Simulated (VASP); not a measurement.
# MnO (rocksalt type) in VASP: further runs

Runs on MnO (rocksalt type). Level: PBE. Tasks: single point.

Everything below comes from runs of VASP 6.6.1. Logs are shortened: lines on timing, memory, paths and dates and some standing lists are left out, and cuts for length are marked.

## (1) The cell of the first run

It takes space group Fm-3m (No. 225, cubic). The conventional cell has a = 4.526 Å, b = 4.526 Å, c = 4.526 Å, α = 90.00°, β = 90.00°, γ = 90.00°. Mn (site symmetry m-3m) has 6 O at 2.26 Å within 3.0 Å. O (site symmetry m-3m) has 6 Mn at 2.26 Å within 3.0 Å.

## (2) Single point, PBE, collinear spin, ferromagnetic start (volume scaled by 1.06)

INCAR

```
ALGO = Normal ; EDIFF = 1E-6
ENCUT = 520 ; GGA = PE
ISIF = 2 ; ISMEAR = -1
ISPIN = 2 ; LASPH = T
LCHARG = F ; LMAXMIX = 4
LORBIT = 11 ; LREAL = F
LWAVE = F ; MAGMOM = 4 0
NBANDS = 20 ; NELM = 150
PREC = Accurate ; SIGMA = 0.05
```

KPOINTS

```
k-points
0
Gamma
  13 13 13
```

POSCAR

```
MnO
1.0
    0.0000000000      2.2632413586      2.2632413586
    2.2632413586      0.0000000000      2.2632413586
    2.2632413586      2.2632413586      0.0000000000
Mn O
1 1
Direct
    0.0000000000      0.0000000000      0.0000000000
    0.5000000000      0.5000000000      0.5000000000
```

Potentials or basis: VASP PAW PBE potentials, release 64 (Mn_pv, O).

Started as:

```console
> cat potpaw_PBE.64/Mn_pv/POTCAR potpaw_PBE.64/O/POTCAR > POTCAR
> mpirun -np 1 vasp_std > vasp.out
```

OUTCAR:

```text
EDIFF = 1E-6
   ENCUT = 520
   GGA = PE
   ISIF = 2
   ISMEAR = -1
   ISPIN = 2
   LASPH = T
   LORBIT = 11
   LREAL = F
   NELM = 150
   PREC = Accurate

 ion  position               nearest neighbor table
   1  0.000  0.000  0.000-   2 2.26   2 2.26   2 2.26   2 2.26   2 2.26   2 2.26
   2  0.500  0.500  0.500-   1 2.26   1 2.26   1 2.26   1 2.26   1 2.26   1 2.26

  LATTYP: Found a face centered cubic cell.
 ALAT       =     4.5264827172

  Lattice vectors:

 A1 = (   0.0000000000,   2.2632413586,   2.2632413586)
 A2 = (   2.2632413586,   0.0000000000,   2.2632413586)
 A3 = (   2.2632413586,   2.2632413586,   0.0000000000)

Analysis of symmetry for initial positions (statically):
=====================================================================
 Subroutine PRICEL returns:
 Original cell was already a primitive cell.

 Routine SETGRP: Setting up the symmetry group for a
 face centered cubic supercell.

 Subroutine GETGRP returns: Found 48 space group operations
 (whereof 48 operations were pure point group operations)
 out of a pool of 48 trial point group operations.

The static configuration has the point symmetry O_h .

Analysis of symmetry for dynamics (positions and initial velocities):
=====================================================================
 Subroutine PRICEL returns:
 Original cell was already a primitive cell.

 Routine SETGRP: Setting up the symmetry group for a
 face centered cubic supercell.

 Subroutine GETGRP returns: Found 48 space group operations
 (whereof 48 operations were pure point group operations)
 out of a pool of 48 trial point group operations.

The dynamic configuration has the point symmetry O_h .

Analysis of structural, dynamic, and magnetic symmetry:
=====================================================================
 Subroutine PRICEL returns:
 Original cell was already a primitive cell.

 Routine SETGRP: Setting up the symmetry group for a
 face centered cubic supercell.

 Subroutine GETGRP returns: Found 48 space group operations
 (whereof 48 operations were pure point group operations)
 out of a pool of 48 trial point group operations.

The overall configuration has the point symmetry O_h .

 Subroutine INISYM returns: Found 48 space group operations
 (whereof 48 operations are pure point group operations),
 and found     1 'primitive' translations

----------------------------------------------------------------------------------------

                                     Primitive cell

  volume of cell :      23.1858

  direct lattice vectors                    reciprocal lattice vectors
     0.000000000  2.263241359  2.263241359    -0.220922085  0.220922085  0.220922085
     2.263241359  0.000000000  2.263241359     0.220922085 -0.220922085  0.220922085
     2.263241359  2.263241359  0.000000000     0.220922085  0.220922085 -0.220922085

  length of vectors
     3.200706624  3.200706624  3.200706624     0.382648276  0.382648276  0.382648276

  position of ions in fractional coordinates (direct lattice)
     0.000000000  0.000000000  0.000000000
     0.500000000  0.500000000  0.500000000

  ion indices of the primitive-cell ions
   primitive index   ion index
                 1           1
                 2           2

----------------------------------------------------------------------------------------

 KPOINTS: k-points

Automatic generation of k-mesh.
 Grid dimensions read from file:
 generate k-points for:   13   13   13

 Generating k-lattice:

  Cartesian coordinates                     Fractional coordinates (reciprocal lattice)
    -0.016994007  0.016994007  0.016994007     0.076923077  0.000000000  0.000000000
     0.016994007 -0.016994007  0.016994007     0.000000000  0.076923077  0.000000000
     0.016994007  0.016994007 -0.016994007     0.000000000  0.000000000  0.076923077

  Length of vectors
     0.029434483  0.029434483  0.029434483

  Shift w.r.t. Gamma in fractional coordinates (k-lattice)
     0.000000000  0.000000000  0.000000000

 Subroutine IBZKPT returns following result:
 ===========================================

 Found     84 irreducible k-points:

 Following reciprocal coordinates:
            Coordinates               Weight
  0.000000  0.000000  0.000000      1.000000
  0.076923  0.000000  0.000000      8.000000
  0.153846  0.000000  0.000000      8.000000
  0.230769  0.000000  0.000000      8.000000
  0.307692  0.000000  0.000000      8.000000
  0.384615  0.000000  0.000000      8.000000
[... 16 lines left out ...]
  0.384615  0.153846  0.000000     24.000000
  0.461538  0.153846  0.000000     24.000000
 [... further k-points ...]
   k-points           NKPTS =     84   k-points in BZ     NKDIM =     84   number of bands    NBANDS=     20
   number of dos      NEDOS =    301   number of ions     NIONS =      2
   total plane-waves  NPLWV =  13824
   dimension x,y,z NGX =    24 NGY =   24 NGZ =   24
   dimension x,y,z NGXF=    48 NGYF=   48 NGZF=   48
   ions per type =               1   1
   NGX,Y,Z   is equivalent  to a cutoff of  12.47, 12.47, 12.47 a.u.
   NGXF,Y,Z  is equivalent  to a cutoff of  24.93, 24.93, 24.93 a.u.
 SYSTEM =  unknown system
   PREC   = accura    normal or accurate (medium, high low for compatibility)
   ISTART =      0    job   : 0-new  1-cont  2-samecut
   ICHARG =      2    charge: 1-file 2-atom 10-const
   ISPIN  =      2    spin polarized calculation?
   LNONCOLLINEAR =      F non collinear calculations
   LSORBIT =      F    spin-orbit coupling
   LASPH  =      T    aspherical Exc in radial PAW
   ENCUT  =  520.0 eV  38.22 Ry    6.18 a.u.   5.95  5.95  5.95*2*pi/ulx,y,z
   NELM   =    150;   NELMIN=  2; NELMDL= -5     # of ELM steps
   EDIFF  = 0.1E-05   stopping-criterion for ELM
   LREAL  =      F    real-space projection
   EDIFFG = 0.1E-04   stopping-criterion for IOM
   NSW    =      0    number of steps for IOM
   IBRION =     -1    ionic relax: 0-MD 1-quasi-New 2-CG
   NFREE  =      0    steps in history (QN), initial steepest desc. (CG)
   ISIF   =      2    stress and relaxation
   ISYM   =      2    0-nonsym 1-usesym 2-fastsym
   POTIM  = 0.5000    time-step for ionic-motion
   TEBEG  =    0.0;   TEEND  =   0.0 temperature during run
   PSTRESS=    0.0 pullay stress
   NELECT =      19.0000    total number of electrons
[... 29 lines left out ...]
  ext. energy  EPLUGINS =         0.00000000
  ---------------------------------------------------
  free energy    TOTEN  =       -16.38575376 eV

  energy without entropy =      -16.37984233  energy(sigma->0) =      -16.38279805

 E-fermi :   6.8327     XC(G=0): -11.5575

 val. band max:        6.8056238817   @ k =   0.0769   0.0769   0.0000
 cond. band min:       6.8430380372   @ k =  -0.3077   0.2308   0.0000
 fundamental gap:      0.0374141555
 Fermi energy:         6.8326710205

 spin component 1

 k-point     1 :       0.0000    0.0000    0.0000
  band No.  band energies     occupation
      1     -43.5322      1.00000
      2     -43.5322      1.00000
      3     -43.5322      1.00000
      4     -12.9198      1.00000
      5       3.3998      1.00000
      6       3.3998      1.00000
[... 12 lines left out ...]
     19      25.6533      0.00000
     20      25.6533      0.00000

 k-point     2 :       0.0769    0.0000    0.0000
  band No.  band energies     occupation
      1     -43.5350      1.00000
      2     -43.5326      1.00000
      3     -43.5325      1.00000
      4     -12.8744      1.00000
      5       2.7915      1.00000
      6       3.0059      1.00000
[... 12 lines left out ...]
     19      25.3094      0.00000
     20      26.4325      0.00000

 k-point     3 :       0.1538    0.0000    0.0000
  band No.  band energies     occupation
      1     -43.5429      1.00000
      2     -43.5336      1.00000
      3     -43.5336      1.00000
      4     -12.7452      1.00000
      5       1.8307      1.00000
      6       2.4500      1.00000
[... 12 lines left out ...]
     19      25.1255      0.00000
     20      28.1064      0.00000

 k-point     4 :       0.2308    0.0000    0.0000
  band No.  band energies     occupation
      1     -43.5540      1.00000
      2     -43.5351      1.00000
      3     -43.5351      1.00000
      4     -12.5562      1.00000
      5       0.8700      1.00000
      6       1.9523      1.00000
[... 429 lines left out ...]
 k-point    23 :       0.3846    0.1538    0.0000
  band No.  band energies     occupation
      1     -43.5684      1.00000
      2     -43.5416      1.00000
      3     -43.5411      1.00000
      4     -12.2259      1.00000
      5      -0.0867      1.00000
      6       1.3610      1.00000
[... 12 lines left out ...]
     19      28.7740      0.00000
     20      30.3606      0.00000

 k-point    24 :       0.4615    0.1538    0.0000
  band No.  band energies     occupation
      1     -43.5752      1.00000
      2     -43.5439      1.00000
      3     -43.5415      1.00000
      4     -12.0884      1.00000
      5      -0.4285      1.00000
      6       1.1082      1.00000
[... 12 lines left out ...]
     19      28.6083      0.00000
     20      29.7037      0.00000

 [... further k-points ...]

 spin component 2

 k-point     1 :       0.0000    0.0000    0.0000
  band No.  band energies     occupation
      1     -38.7724      1.00000
      2     -38.7724      1.00000
      3     -38.7724      1.00000
      4     -12.4775      1.00000
      5       3.7880      1.00000
      6       3.7880      1.00000
[... 12 lines left out ...]
     19      28.0313      0.00000
     20      28.0313      0.00000

 k-point     2 :       0.0769    0.0000    0.0000
  band No.  band energies     occupation
      1     -38.7761      1.00000
      2     -38.7729      1.00000
      3     -38.7729      1.00000
      4     -12.4335      1.00000
      5       3.4152      1.00000
      6       3.6800      1.00000
[... 12 lines left out ...]
     19      27.4088      0.00000
     20      28.5864      0.00000

 k-point     3 :       0.1538    0.0000    0.0000
  band No.  band energies     occupation
      1     -38.7863      1.00000
      2     -38.7741      1.00000
      3     -38.7741      1.00000
      4     -12.3086      1.00000
      5       2.6044      1.00000
      6       3.4094      1.00000
[... 12 lines left out ...]
     19      26.8818      0.00000
     20      29.9142      0.00000

 k-point     4 :       0.2308    0.0000    0.0000
  band No.  band energies     occupation
      1     -38.8008      1.00000
      2     -38.7759      1.00000
      3     -38.7759      1.00000
      4     -12.1264      1.00000
      5       1.7160      1.00000
      6       3.0797      1.00000
[... 429 lines left out ...]
 k-point    23 :       0.3846    0.1538    0.0000
  band No.  band energies     occupation
      1     -38.8192      1.00000
      2     -38.7840      1.00000
      3     -38.7835      1.00000
      4     -11.8069      1.00000
      5       0.7937      1.00000
      6       2.4839      1.00000
[... 12 lines left out ...]
     19      30.1226      0.00000
     20      31.2350      0.00000

 k-point    24 :       0.4615    0.1538    0.0000
  band No.  band energies     occupation
      1     -38.8280      1.00000
      2     -38.7870      1.00000
      3     -38.7839      1.00000
      4     -11.6750      1.00000
      5       0.4506      1.00000
      6       2.2462      1.00000
[... 12 lines left out ...]
     19      29.8373      0.00000
     20      30.4659      0.00000

 [... further k-points ...]

------------------------ aborting loop because EDIFF is reached ----------------------------------------

  FORCE on cell =-STRESS in cart. coord.  units (eV):
  Direction    XX          YY          ZZ          XY          YZ          ZX
  --------------------------------------------------------------------------------------
  -------------------------------------------------------------------------------------
  Total       -0.8040053     -0.8040053     -0.8040053     -0.0000000      0.0000000     -0.0000000
  in kB      -55.5580331    -55.5580331    -55.5580331     -0.0000000      0.0000000     -0.0000000
  external PRESSURE =     -55.5580331 kB  Pullay stress =       0.0000000 kB

 VOLUME and BASIS-vectors are now :
 -----------------------------------------------------------------------------
  energy-cutoff  :      520.00
  volume of cell :       23.19
      direct lattice vectors                 reciprocal lattice vectors
     0.000000000  2.263241359  2.263241359    -0.220922085  0.220922085  0.220922085
     2.263241359  0.000000000  2.263241359     0.220922085 -0.220922085  0.220922085
     2.263241359  2.263241359  0.000000000     0.220922085  0.220922085 -0.220922085

 POSITION                                       TOTAL-FORCE (eV/Angst)
 -----------------------------------------------------------------------------------
      0.00000      0.00000      0.00000        -0.000000     -0.000000      0.000000
      2.26324      2.26324      2.26324         0.000000      0.000000      0.000000
 -----------------------------------------------------------------------------------
    total drift:                                0.000000     -0.000000     -0.000000

  FREE ENERGIE OF THE ION-ELECTRON SYSTEM (eV)
  ---------------------------------------------------
  free  energy   TOTEN  =       -16.3857537607 eV

  energy  without entropy=      -16.3798423334  energy(sigma->0) =      -16.38279805

 total charge

# of ion       s       p       d       tot
------------------------------------------
    1        0.196   6.160   4.945  11.300
    2        1.561   3.395   0.000   4.956
--------------------------------------------------
tot          1.756   9.555   4.945  16.256

 magnetization (x)

# of ion       s       p       d       tot
------------------------------------------
    1        0.036   0.025   4.359   4.420
    2        0.029   0.178   0.000   0.207
--------------------------------------------------
tot          0.065   0.203   4.359   4.627
```

It took 24 s on 1 thread of Intel Xeon 6975P-C (Granite Rapids), shared host; peak memory 0.18 GiB.

Results:

```
Free energy                                           : -16.3858 eV
Pressure                                              : -5.6 GPa
Net moment                                            : 4.89 μB per cell
Site moments                                          : Mn +4.42; O +0.21 μB
Valence electrons inside the program's atomic spheres : Mn 11.30; O 4.96
```

Caveat: a cell with one magnetic atom can't hold antiferromagnetic order, which such compounds often take; semilocal functionals often make such compounds metallic where correlation or magnetic order opens a gap, which also shifts bond lengths.

## (3) Single point, PBE, collinear spin, ferromagnetic start (z stretched by +4 % at fixed volume)

INCAR

```
PREC     = Accurate       # precision mode
ENCUT    = 520            # plane-wave cutoff, eV
EDIFF    = 1E-7           # SCF threshold, eV
ISMEAR   = -1             # smearing method
SIGMA    = 0.05           # smearing width, eV
LREAL    = False          # projectors in reciprocal space
LASPH    = True           # aspherical terms in the spheres
NELM     = 150            # most SCF steps
ALGO     = Normal         # electronic algorithm
ISIF     = 2              # what is computed and relaxed
LWAVE    = False          # write WAVECAR
LCHARG   = False          # write CHGCAR
ISPIN    = 2              # spin polarisation
MAGMOM   = 4 0            # initial moments
LORBIT   = 11             # projections on sites
LMAXMIX  = 4              # l up to which the mixer works
GGA      = PE             # functional
NBANDS   = 20             # bands
```

KPOINTS

```
Automatic mesh
0
Gamma
  13 13 13
```

POSCAR

```
MnO
1.0
    0.0000000000      2.1766014517      2.3084949212
    2.1766014517      0.0000000000      2.3084949212
    2.1766014517      2.1766014517      0.0000000000
Mn O
1 1
Direct
    0.0000000000      0.0000000000      0.0000000000
    0.5000000000      0.5000000000      0.5000000000
```

Potentials or basis: VASP PAW PBE potentials, release 64 (Mn_pv, O).

Started as:

```console
> cat potpaw_PBE.64/Mn_pv/POTCAR potpaw_PBE.64/O/POTCAR > POTCAR
> mpirun -np 1 vasp_std > vasp.out
```

It took 2.7 min on 1 thread of Intel Xeon Platinum 8375C at 2.90GHz (Ice Lake), shared host; peak memory 0.25 GiB.

It converged, with:

```yaml
Free_energy: -16.4082 eV
Pressure: 0.7 GPa
Net_moment: 4.73 μB per cell
Site_moments: Mn +4.30; O +0.20 μB
Valence_electrons_inside_the_program's_atomic_spheres: Mn 11.37; O 4.98
```

Stress tensor (GPa, compression positive):
```
0.59 0.00 0.00
0.00 0.59 0.00
0.00 0.00 0.82
```

Levels at points of the mesh, in eV from the Fermi level:
Spin up:
| k point | band 10 | band 11 | band 12 | band 13 | band 14 | band 15 |
| --- | --- | --- | --- | --- | --- | --- |
| (0.00, 0.00, 0.00) | -3.15 | -2.88 | -2.61 | -0.43 | 14.02 | 16.38 |
Spin down:
| k point | band 5 | band 6 | band 7 | band 8 | band 9 | band 10 |
| --- | --- | --- | --- | --- | --- | --- |
| (0.00, 0.00, 0.00) | -3.49 | -3.49 | -3.30 | 0.47 | 0.51 | 0.81 |

Caveat: a cell with one magnetic atom can't hold antiferromagnetic order, which such compounds often take; semilocal functionals often make such compounds metallic where correlation or magnetic order opens a gap, which also shifts bond lengths.

## (4) Single point, PBE, collinear spin, ferromagnetic start (z stretched by +2 % at fixed volume)

INCAR

```
  PREC = Accurate
  ENCUT = 520
  EDIFF = 1E-6
  ISMEAR = -1
  SIGMA = 0.05
  LREAL = False
  LASPH = True
  NELM = 150
  ALGO = Normal
  ISIF = 2
  LWAVE = False
  LCHARG = False
  ISPIN = 2
  MAGMOM = 4 0
  LORBIT = 11
  LMAXMIX = 4
  GGA = PE
  NBANDS = 20
```

KPOINTS

```
regular mesh
0
Gamma
  13 13 13
```

POSCAR

```
MnO
1.0
    0.0000000000      2.1978370907      2.2641007882
    2.1978370907      0.0000000000      2.2641007882
    2.1978370907      2.1978370907      0.0000000000
Mn O
1 1
Direct
    0.0000000000      0.0000000000      0.0000000000
    0.5000000000      0.5000000000      0.5000000000
```

Started as:

```console
> cat potpaw_PBE.64/Mn_pv/POTCAR potpaw_PBE.64/O/POTCAR > POTCAR
> mpirun -np 1 vasp_std > vasp.out
```

It took 3.1 min on 1 thread of Intel Xeon Platinum 8375C at 2.90GHz (Ice Lake), shared host; peak memory 0.24 GiB.

It converged, with:

| Quantity | Value |
| --- | --- |
| Free energy | -16.4067 eV |
| Pressure | 0.3 GPa |
| Net moment | 4.74 μB per cell |
| Site moments | Mn +4.31; O +0.20 μB |
| Valence electrons inside the program's atomic spheres | Mn 11.36; O 4.98 |

Stress tensor (GPa, compression positive):
```
0.04 0.00 0.00
0.00 0.04 0.00
0.00 0.00 0.74
```

Levels at points of the mesh, in eV from the Fermi level:
Spin up:
```
           k point  band 8  band 9  band 10  band 11  band 12  band 13  band 14  band 15  band 16  band 17
(0.00, 0.00, 0.00)   -3.31   -3.18    -3.18    -2.76    -2.64    -0.48    14.00    16.38    16.38    16.39
```
Spin down:
```
           k point  band 3  band 4  band 5  band 6  band 7  band 8  band 9  band 10  band 11  band 12
(0.00, 0.00, 0.00)  -45.70  -19.88   -3.44   -3.44   -3.32    0.60    0.71     0.77     0.77     1.36
```

Caveat: a cell with one magnetic atom can't hold antiferromagnetic order, which such compounds often take; semilocal functionals often make such compounds metallic where correlation or magnetic order opens a gap, which also shifts bond lengths.

## (5) The runs side by side

```tsv
cell	gap on the mesh (eV)	pressure (GPa)	moment (μB)
a = 3.201 Å, angles 60.0°, 2 atoms	none	-5.6	4.89
a = 3.173, b = 3.173, c = 3.078 Å, angles 61.0, 61.0, 58.0°, 2 atoms	none	0.7	4.73
a = 3.155, b = 3.155, c = 3.108 Å, angles 60.5, 60.5, 59.0°, 2 atoms	none	0.3	4.74
```

Alike in all rows: task single point; level PBE; potentials or basis VASP PAW PBE potentials, release 64 (Mn_pv, O); spin collinear, ferromagnetic start; k mesh 13 × 13 × 13; cutoff (eV) 520; smearing fermi-dirac 0.05 eV.

Caveats: a cell with one magnetic atom can't hold antiferromagnetic order, which such compounds often take; semilocal functionals often make such compounds metallic where correlation or magnetic order opens a gap, which also shifts bond lengths.

Absolute energies hang on the potentials; compare differences alone.
